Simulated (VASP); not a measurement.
# Y in VASP: single point with PBE

Aim: the single point of Y with PBE.

All numbers are computed with VASP 6.6.1; they aren't measurements. Logs are shortened: lines on timing, memory, paths and dates and some standing lists are left out, and cuts for length are marked.

### Step 1. The cell of the first run

The cell holds a sublattice, 1 atom: a = 8.027 Å, b = 8.027 Å, c = 8.027 Å, α = 60.00°, β = 60.00°, γ = 60.00°.

### Step 2. Single point, PBE

INCAR reads:

```
ALGO     = Normal         # electronic algorithm
EDIFF    = 1E-6           # SCF threshold, eV
ENCUT    = 400            # plane-wave cutoff, eV
GGA      = PE             # functional
GGA_COMPAT= False        
ISIF     = 2              # what is computed and relaxed
ISMEAR   = 0              # smearing method
LASPH    = True           # aspherical terms in the spheres
LCHARG   = False          # write CHGCAR
LREAL    = False          # projectors in reciprocal space
LWAVE    = False          # write WAVECAR
NBANDS   = 12             # bands
NELM     = 120            # most SCF steps
PREC     = Accurate       # precision mode
SIGMA    = 0.1            # smearing width, eV
```

KPOINTS reads:

```
k-points
0
Gamma
  4 4 4
```

POSCAR reads:

```
Y
1.0
    0.0000000000      5.6757650000      5.6757650000
    5.6757650000      0.0000000000      5.6757650000
    5.6757650000      5.6757650000      0.0000000000
Y
1
Direct
    0.0000000000      0.0000000000      0.0000000000
```

Potentials or basis: VASP PAW PBE potentials, release 64 (Y_sv).

Run with:

```sh
$ cat potpaw_PBE.64/Y_sv/POTCAR > POTCAR
$ mpirun -np 1 vasp_std > vasp.out
```

OUTCAR:

```text
EDIFF = 1E-6
   ENCUT = 400
   GGA = PE
   ISIF = 2
   ISMEAR = 0
   LASPH = True
   LREAL = False
   NELM = 120
   PREC = Accurate

 ion  position               nearest neighbor table
   1  0.000  0.000  0.000-

  LATTYP: Found a face centered cubic cell.
 ALAT       =    11.3515300000

  Lattice vectors:

 A1 = (   0.0000000000,   5.6757650000,   5.6757650000)
 A2 = (   5.6757650000,   0.0000000000,   5.6757650000)
 A3 = (   5.6757650000,   5.6757650000,   0.0000000000)

Analysis of symmetry for initial positions (statically):
=====================================================================
 Subroutine PRICEL returns:
 Original cell was already a primitive cell.

 Routine SETGRP: Setting up the symmetry group for a
 face centered cubic supercell.

 Subroutine GETGRP returns: Found 48 space group operations
 (whereof 48 operations were pure point group operations)
 out of a pool of 48 trial point group operations.

The static configuration has the point symmetry O_h .

Analysis of symmetry for dynamics (positions and initial velocities):
=====================================================================
 Subroutine PRICEL returns:
 Original cell was already a primitive cell.

 Routine SETGRP: Setting up the symmetry group for a
 face centered cubic supercell.

 Subroutine GETGRP returns: Found 48 space group operations
 (whereof 48 operations were pure point group operations)
 out of a pool of 48 trial point group operations.

The dynamic configuration has the point symmetry O_h .

 Subroutine INISYM returns: Found 48 space group operations
 (whereof 48 operations are pure point group operations),
 and found     1 'primitive' translations

----------------------------------------------------------------------------------------

                                     Primitive cell

  volume of cell :     365.6817

  direct lattice vectors                    reciprocal lattice vectors
     0.000000000  5.675765000  5.675765000    -0.088093852  0.088093852  0.088093852
     5.675765000  0.000000000  5.675765000     0.088093852 -0.088093852  0.088093852
     5.675765000  5.675765000  0.000000000     0.088093852  0.088093852 -0.088093852

  length of vectors
     8.026743840  8.026743840  8.026743840     0.152583027  0.152583027  0.152583027

  position of ions in fractional coordinates (direct lattice)
     0.000000000  0.000000000  0.000000000

  ion indices of the primitive-cell ions
   primitive index   ion index
                 1           1

----------------------------------------------------------------------------------------

 KPOINTS: k-points

Automatic generation of k-mesh.
 Grid dimensions read from file:
 generate k-points for:    4    4    4

 Generating k-lattice:

  Cartesian coordinates                     Fractional coordinates (reciprocal lattice)
    -0.022023463  0.022023463  0.022023463     0.250000000  0.000000000  0.000000000
     0.022023463 -0.022023463  0.022023463     0.000000000  0.250000000  0.000000000
     0.022023463  0.022023463 -0.022023463     0.000000000  0.000000000  0.250000000

  Length of vectors
     0.038145757  0.038145757  0.038145757

  Shift w.r.t. Gamma in fractional coordinates (k-lattice)
     0.000000000  0.000000000  0.000000000

 Subroutine IBZKPT returns following result:
 ===========================================

 Found      8 irreducible k-points:

 Following reciprocal coordinates:
            Coordinates               Weight
  0.000000  0.000000  0.000000      1.000000
  0.250000  0.000000  0.000000      8.000000
  0.500000  0.000000  0.000000      4.000000
  0.250000  0.250000  0.000000      6.000000
  0.500000  0.250000  0.000000     24.000000
 -0.250000  0.250000  0.000000     12.000000
  0.500000  0.500000  0.000000      3.000000
 -0.250000  0.500000  0.250000      6.000000
   k-points           NKPTS =      8   k-points in BZ     NKDIM =      8   number of bands    NBANDS=     12
   number of dos      NEDOS =    301   number of ions     NIONS =      1
   total plane-waves  NPLWV = 157464
   dimension x,y,z NGX =    54 NGY =   54 NGZ =   54
   dimension x,y,z NGXF=   108 NGYF=  108 NGZF=  108
   ions per type =               1
   NGX,Y,Z   is equivalent  to a cutoff of  11.18, 11.18, 11.18 a.u.
   NGXF,Y,Z  is equivalent  to a cutoff of  22.37, 22.37, 22.37 a.u.
 SYSTEM =  unknown system
   PREC   = accura    normal or accurate (medium, high low for compatibility)
   ISTART =      0    job   : 0-new  1-cont  2-samecut
   ICHARG =      2    charge: 1-file 2-atom 10-const
   ISPIN  =      1    spin polarized calculation?
   LNONCOLLINEAR =      F non collinear calculations
   LSORBIT =      F    spin-orbit coupling
   LASPH  =      T    aspherical Exc in radial PAW
   ENCUT  =  400.0 eV  29.40 Ry    5.42 a.u.  13.09 13.09 13.09*2*pi/ulx,y,z
   NELM   =    120;   NELMIN=  2; NELMDL= -5     # of ELM steps
   EDIFF  = 0.1E-05   stopping-criterion for ELM
   LREAL  =      F    real-space projection
   EDIFFG = 0.1E-04   stopping-criterion for IOM
   NSW    =      0    number of steps for IOM
   IBRION =     -1    ionic relax: 0-MD 1-quasi-New 2-CG
   NFREE  =      0    steps in history (QN), initial steepest desc. (CG)
   ISIF   =      2    stress and relaxation
   ISYM   =      2    0-nonsym 1-usesym 2-fastsym
   POTIM  = 0.5000    time-step for ionic-motion
   TEBEG  =    0.0;   TEEND  =   0.0 temperature during run
   PSTRESS=    0.0 pullay stress
   NELECT =      11.0000    total number of electrons
   NUPDOWN=      -1.0000    fix difference up-down
   EMIN   =  10.00;   EMAX   =-10.00  energy-range for DOS
   EFERMI =   0.00;   METHOD = LEGACY
   ISMEAR =     0;   SIGMA  =   0.10  broadening in eV -4-tet -1-fermi 0-gaus
   EFERMI_NEDOS =   21; number of points for ismear=-14 and -15
   IALGO  =     38    algorithm
   IMIX   =      4    mixing-type and parameters
     AMIX     =   0.40;   BMIX     =  1.00
     AMIX_MAG =   1.60;   BMIX_MAG =  1.00
  volume/ion in A,a.u.               =     365.68      2467.74
  Fermi-wavevector in a.u.,A,eV,Ry     =   0.509141  0.962137  3.526963  0.259224
  Thomas-Fermi vector in A             =   1.521503
   LORBIT       =      0    0 simple, 1 ext, 2 COOP (PROOUT), +10 PAW based schemes
   GGA     = PE    functional components
   LHFCALC =     F    Hartree Fock is set to
   AEXX    =    0.0000 exact exchange contribution
   IVDW    =     0    specifies the selected vdW correction
   LEPSILON=     F    determine dielectric tensor
   LRPA    =     F    only Hartree local field effects (RPA)
 non-spin polarized calculation
 Gauss-broadening in eV      SIGMA  =   0.10
  energy-cutoff  :      400.00
  volume of cell :      365.68
 maximum number of plane-waves:      6710
 NGX is ok and might be reduce to    54
   NGX = 27   NGY = 27   NGZ = 27

 number of electron      11.0000001 magnetization

 Free energy of the ion-electron system (eV)
  ---------------------------------------------------
  ext. energy  EPLUGINS =         0.00000000
  ---------------------------------------------------
  free energy    TOTEN  =        -2.02001685 eV

  energy without entropy =       -1.90434924  energy(sigma->0) =       -1.96218304

 E-fermi :  -1.7912     XC(G=0):  -2.7831

 val. band max:       -3.2314013728   @ k =  -0.2500   0.5000   0.2500
 cond. band min:      -1.7512820639   @ k =   0.5000   0.5000   0.0000
 fundamental gap:      1.4801193089
 Fermi energy:        -1.7911695846

 k-point     1 :       0.0000    0.0000    0.0000
  band No.  band energies     occupation
      1     -47.2333      2.00000
      2     -27.1278      2.00000
      3     -27.1278      2.00000
      4     -27.1278      2.00000
      5      -3.4953      2.00000
      6      -1.7075      0.23676
      7      -1.7075      0.23676
      8      -1.7075      0.23676
      9      -1.6921      0.16135
     10      -1.6921      0.16135
     11      -0.0320      0.00000
     12      -0.0320      0.00000

 k-point     2 :       0.2500    0.0000    0.0000
  band No.  band energies     occupation
      1     -47.2333      2.00000
      2     -27.1278      2.00000
      3     -27.1278      2.00000
      4     -27.1278      2.00000
      5      -3.4062      2.00000
      6      -1.7119      0.26198
      7      -1.7078      0.23813
      8      -1.7078      0.23813
      9      -1.6776      0.10822
     10      -1.6776      0.10822
     11      -0.7002      0.00000
     12      -0.1029      0.00000

 k-point     3 :       0.5000    0.0000    0.0000
  band No.  band energies     occupation
      1     -47.2333      2.00000
      2     -27.1278      2.00000
      3     -27.1278      2.00000
      4     -27.1278      2.00000
      5      -3.3014      2.00000
      6      -1.7178      0.29932
      7      -1.7178      0.29932
      8      -1.7032      0.21327
      9      -1.6515      0.04820
     10      -1.6515      0.04820
     11      -1.1399      0.00000
     12      -0.1724      0.00000

 k-point     4 :       0.2500    0.2500    0.0000
  band No.  band energies     occupation
      1     -47.2333      2.00000
      2     -27.1278      2.00000
      3     -27.1278      2.00000
      4     -27.1278      2.00000
      5      -3.3762      2.00000
      6      -1.7295      0.38303
      7      -1.7165      0.29070
      8      -1.6788      0.11191
      9      -1.6760      0.10349
     10      -1.6760      0.10349
     11      -0.6669      0.00000
     12      -0.2576      0.00000

 k-point     5 :       0.5000    0.2500    0.0000
  band No.  band energies     occupation
      1     -47.2333      2.00000
      2     -27.1278      2.00000
      3     -27.1278      2.00000
      4     -27.1278      2.00000
      5      -3.2692      2.00000
      6      -1.7321      0.40366
      7      -1.7227      0.33309
      8      -1.6902      0.15317
      9      -1.6686      0.08292
     10      -1.6478      0.04256
     11      -0.9650      0.00000
     12      -0.5168      0.00000

 k-point     6 :      -0.2500    0.2500    0.0000
  band No.  band energies     occupation
      1     -47.2333      2.00000
      2     -27.1278      2.00000
      3     -27.1278      2.00000
      4     -27.1278      2.00000
      5      -3.3051      2.00000
      6      -1.7201      0.31508
      7      -1.7103      0.25255
      8      -1.7000      0.19713
      9      -1.6706      0.08817
     10      -1.6690      0.08403
     11      -0.8836      0.00000
     12      -0.5430      0.00000

 k-point     7 :       0.5000    0.5000    0.0000
  band No.  band energies     occupation
      1     -47.2333      2.00000
      2     -27.1278      2.00000
      3     -27.1278      2.00000
      4     -27.1278      2.00000
      5      -3.2346      2.00000
      6      -1.7513      0.57269
      7      -1.7448      0.51166
      8      -1.6653      0.07496
      9      -1.6376      0.02989
     10      -1.6376      0.02989
     11      -1.0436      0.00000
     12      -0.4542      0.00000

 k-point     8 :      -0.2500    0.5000    0.2500
  band No.  band energies     occupation
      1     -47.2333      2.00000
      2     -27.1278      2.00000
      3     -27.1278      2.00000
      4     -27.1278      2.00000
      5      -3.2314      2.00000
      6      -1.7382      0.45351
      7      -1.7073      0.23583
      8      -1.7073      0.23583
      9      -1.6822      0.12331
     10      -1.6376      0.02987
     11      -0.7741      0.00000
     12      -0.7741      0.00000

------------------------ aborting loop because EDIFF is reached ----------------------------------------

  FORCE on cell =-STRESS in cart. coord.  units (eV):
  Direction    XX          YY          ZZ          XY          YZ          ZX
  --------------------------------------------------------------------------------------
  -------------------------------------------------------------------------------------
  Total       -0.1085433     -0.1085433     -0.1085433      0.0000000     -0.0000000      0.0000000
  in kB       -0.4755656     -0.4755656     -0.4755656      0.0000000     -0.0000000      0.0000000
  external PRESSURE =      -0.4755656 kB  Pullay stress =       0.0000000 kB

 VOLUME and BASIS-vectors are now :
 -----------------------------------------------------------------------------
  energy-cutoff  :      400.00
  volume of cell :      365.68
      direct lattice vectors                 reciprocal lattice vectors
     0.000000000  5.675765000  5.675765000    -0.088093852  0.088093852  0.088093852
     5.675765000  0.000000000  5.675765000     0.088093852 -0.088093852  0.088093852
     5.675765000  5.675765000  0.000000000     0.088093852  0.088093852 -0.088093852

 POSITION                                       TOTAL-FORCE (eV/Angst)
 -----------------------------------------------------------------------------------
      0.00000      0.00000      0.00000        -0.000000      0.000000      0.000000
 -----------------------------------------------------------------------------------
    total drift:                               -0.000000      0.000000      0.000000

  FREE ENERGIE OF THE ION-ELECTRON SYSTEM (eV)
  ---------------------------------------------------
  free  energy   TOTEN  =        -2.0200168457 eV

  energy  without entropy=       -1.9043492371  energy(sigma->0) =       -1.96218304
```

It took 93 s on 1 thread of Intel Xeon 6975P-C (Granite Rapids), shared host; peak memory 0.36 GiB.

Results:

```
Free energy            : -2.0200 eV
Pressure               : 0.0 GPa
Band gap on the k mesh : zero (an odd number of electrons rules out a gap without spin polarisation)
```

The gap in the log of VASP goes by the Fermi energy; the results here count the filled bands.